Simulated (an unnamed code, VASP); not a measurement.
**RbCd: VASP beside the unnamed code**

The input INCAR:

```
SYSTEM = RbCd
  PREC = Accurate
  ENCUT = 600
  EDIFF = 1E-7
  ISMEAR = 0
  SIGMA = 0.1
  LREAL = .FALSE.
  LASPH = .TRUE.
  NELM = 60
  ALGO = Fast
  ISIF = 3
  LWAVE = .FALSE.
  LCHARG = .FALSE.
  GGA = PE
  IBRION = 2
  NSW = 100
  EDIFFG = -0.01
```

Contents of KPOINTS:

```
regular mesh
0
G
  10 10 10
  0 0 0
```

The input POSCAR:

```
RbCd
1.0
    0.0000000000      4.1166595167      4.1166595167
    4.1166595167      0.0000000000      4.1166595167
    4.1166595167      4.1166595167      0.0000000000
Rb Cd
2 2
Direct
    0.5000000000      0.5000000000      0.5000000000
    0.7500000000      0.7500000000      0.7500000000
    0.0000000000      0.0000000000      0.0000000000
    0.2500000000      0.2500000000      0.2500000000
```

Input for the unnamed code:

```yaml
crystal:
  lattice:
    - [0.0, 4.1166595167, 4.1166595167]
    - [4.1166595167, 0.0, 4.1166595167]
    - [4.1166595167, 4.1166595167, 0.0]
  atoms:
    - { symbol: Rb, position: [0.5, 0.5, 0.5] }
    - { symbol: Rb, position: [0.75, 0.75, 0.75] }
    - { symbol: Cd, position: [0.0, 0.0, 0.0] }
    - { symbol: Cd, position: [0.25, 0.25, 0.25] }
basis:
  ecutwfc: 420
kpoints:
  mp_grid: { grid: [10, 10, 10] }
hamiltonian:
  xc: pbe
scf:
  occupations: { method: gaussian, width: 0.1 }
output:
  forces: true
  stress: true
  eigenvalues: true
relax:
  adjacent_minimum: "off"
  f_tol: 0.01
  max_steps: 80
  cell: { stress_tol: 0.05 }
```

Alike in both runs: task relaxation of cell and atoms; functional PBE; k mesh 10 × 10 × 10; occupations gaussian, width 0.1 eV; no spin polarisation.

|  | VASP | unnamed code |
| --- | --- | --- |
| version | VASP 6.6.1 | unnamed code |
| potentials or method | VASP PAW PBE potentials, release 64 (Rb_sv, Cd), cutoff 600 eV | scalar-relativistic, plane waves, PAW |
| valence electrons in the cell | 42 | 58 |

The unnamed code gave:

| Quantity | Value |
| --- | --- |
| gap on the k mesh at the Fermi level, each at its own relaxed structure (eV) | none |
| relaxed volume (Å³/atom) | 42.68 |
| relaxed length of the cell vector where the two differ most in proportion (Å) | 6.227 |

**Question.** What did VASP give for the same quantities?

**Answer.** gap on the k mesh at the Fermi level, each at its own relaxed structure (eV): none; relaxed volume (Å³/atom): 42.64; relaxed length of the cell vector where the two differ most in proportion (Å): 6.225.

A gap of «none» marks a metal or a gap that the smearing closes. VASP's potentials hold 42 valence electrons a cell and the unnamed code's 58, so a difference there can come from the potentials and not from the codes.

Noted on VASP's run: the volume moved by over 15 %.

Cost of the runs:

|  | VASP | unnamed code |
| --- | --- | --- |
| wall time | not given | 62 s |
| run on | 1 core | 1 thread |
| processor | Intel Xeon 6975P-C (Granite Rapids) | Arm Neoverse V2 |
| launch command | `mpirun -np 1 vasp_std > vasp.out` | `dft run input.yaml --threads 1 --pin off --max-ram 2560MiB --backend cpu --events-out ev --progress --plain --runs-dir out` |

Each run was timed once on a shared host, so it is rough. The unnamed code's time covers its whole relaxation, of 5 steps. The unnamed code was a development build. These times show the scale of the cost.
